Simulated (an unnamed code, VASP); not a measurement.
Ta in VASP and in the unnamed code

Contents of INCAR:

```
PREC = Accurate ; ENCUT = 600
EDIFF = 1E-6 ; ISMEAR = 0
SIGMA = 0.1 ; LREAL = False
LASPH = True ; NELM = 100
ALGO = Normal ; ISIF = 3
LWAVE = False ; LCHARG = False
GGA = PS ; IBRION = 2
NSW = 100 ; EDIFFG = -0.01
```

File KPOINTS:

```
regular mesh
0
Gamma
  8 8 8
```

POSCAR

```
Ta
1.0
    5.2602079144      0.0000000000      0.0000000000
    0.0000000000      5.2602079144      0.0000000000
    0.0000000000      0.0000000000      5.2602079144
Ta
8
Direct
    0.5000000000      0.5000000000      0.5000000000
    0.0000000000      0.0000000000      0.0000000000
    0.2500000000      0.0000000000      0.5000000000
    0.5000000000      0.2500000000      0.0000000000
    0.5000000000      0.7500000000      0.0000000000
    0.7500000000      0.0000000000      0.5000000000
    0.0000000000      0.5000000000      0.7500000000
    0.0000000000      0.5000000000      0.2500000000
```

Input for the unnamed code:

```yaml
crystal:
  lattice:
    - [5.2602079144, 0.0, 0.0]
    - [0.0, 5.2602079144, 0.0]
    - [0.0, 0.0, 5.2602079144]
  atoms:
    - { symbol: Ta, position: [0.5, 0.5, 0.5] }
    - { symbol: Ta, position: [0.0, 0.0, 0.0] }
    - { symbol: Ta, position: [0.25, 0.0, 0.5] }
    - { symbol: Ta, position: [0.5, 0.25, 0.0] }
    - { symbol: Ta, position: [0.5, 0.75, 0.0] }
    - { symbol: Ta, position: [0.75, 0.0, 0.5] }
    - { symbol: Ta, position: [0.0, 0.5, 0.75] }
    - { symbol: Ta, position: [0.0, 0.5, 0.25] }
basis:
  ecutwfc: 420
kpoints:
  mp_grid: { grid: [8, 8, 8] }
hamiltonian:
  xc: pbesol
scf:
  occupations: { method: gaussian, width: 0.1 }
output:
  forces: true
  stress: true
  eigenvalues: true
relax:
  adjacent_minimum: "off"
  f_tol: 0.01
  max_steps: 80
  cell: { stress_tol: 0.05 }
```

Alike in both runs: task relaxation of cell and atoms; functional PBEsol; k mesh 8 × 8 × 8; occupations gaussian, width 0.1 eV; no spin polarisation.

|  | VASP | unnamed code |
| --- | --- | --- |
| version | VASP 6.6.1 | unnamed code |
| potentials or method | VASP PAW PBE potentials, release 64 (Ta_pv) | scalar-relativistic, plane waves, PAW |
| plane-wave cutoff (eV) | 600 | 420 |
| valence electrons in the cell | 88 | 104 |

The unnamed code gave:

- gap on the k mesh at the Fermi level, each at its own relaxed structure (eV): none
- relaxed volume (Å³/atom): 18.12
- relaxed length of the cell vector where the two differ most in proportion (Å): 5.254

Estimate VASP's values.

gap on the k mesh at the Fermi level, each at its own relaxed structure (eV): none; relaxed volume (Å³/atom): 18.14; relaxed length of the cell vector where the two differ most in proportion (Å): 5.255.

VASP's potentials were made for PBE, not for PBEsol. A gap of «none» marks a metal or a gap that the smearing closes. VASP's potentials hold 88 valence electrons a cell and the unnamed code's 104, so a difference there can come from the potentials and not from the codes.

Spin-orbit coupling is off throughout.
